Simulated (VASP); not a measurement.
Write the native input for VASP 6.6.1 that does the following.

```yaml
Task: single point
Functional: PBE
Potentials_or_basis: VASP PAW PBE potentials, release 64 (Ba_sv, O)
Cutoff: 600 eV
k_mesh: 6 × 6 × 4
Occupations: gaussian, width 0.1 eV
Spin: collinear spin, ferromagnetic start
Starting_moments: "[0.0, 1.0, 1.0, 1.0] μB"
Dipole_correction: no
Further_INCAR_settings: ALGO = Normal; EDIFF = 1e-06; NBANDS = 26
```

The structure of BaO3 lies in POSCAR:

```
BaO3
1.0
    3.4260334400      0.0000000000      0.0000000000
    0.0000000000      3.4260334400      0.0000000000
    0.0000000000      0.0000000000      5.2951759300
Ba O
1 3
Direct
    0.0000000000      0.0000000000      0.5000000000
    0.5000000000      0.5000000000      0.0000000000
    0.0000000000      0.0000000000      0.9034741700
    0.0000000000      0.0000000000      0.0965258300
```

The cell was generated, and may not be a known phase.

These files were run (other wordings do the same):

INCAR

```
PREC = Accurate
ENCUT = 600
EDIFF = 1E-6
ISMEAR = 0
SIGMA = 0.1
LREAL = False
LASPH = True
NELM = 200
ALGO = Normal
ISIF = 2
LWAVE = False
LCHARG = False
ISPIN = 2
MAGMOM = 0 1 1 1
LORBIT = 11
GGA = PE
NBANDS = 26
GGA_COMPAT = False
```

KPOINTS

```
regular mesh
0
Gamma
  6 6 4
```

Potentials or basis: VASP PAW PBE potentials, release 64 (Ba_sv, O).

Command:

```sh
$ cat potpaw_PBE.64/Ba_sv/POTCAR potpaw_PBE.64/O/POTCAR > POTCAR
$ mpirun -np 1 vasp_std > vasp.out
```

It gave:

- Pressure: 55.7 GPa
- Largest force: 29.169 eV/Å
- Net moment: 2.11 μB per cell
- Site moments: Ba -0.01; O +0.72, +0.50 (each value once) μB
- Valence electrons inside the program's atomic spheres: Ba 8.30; O 4.78, 5.40 (each value once)

Caveat: the standard files for N, O and F lose accuracy on very short bonds; the stress differs along the axes, from 15 to 137 GPa; forces of over 1 eV/Å act on the atoms, so gaps and moduli don't describe the material at rest.

Wall time 2.2 min on 1 thread of Oxide Virtual Turin-like Processor, with other jobs on the host, peak memory 0.22 GiB.
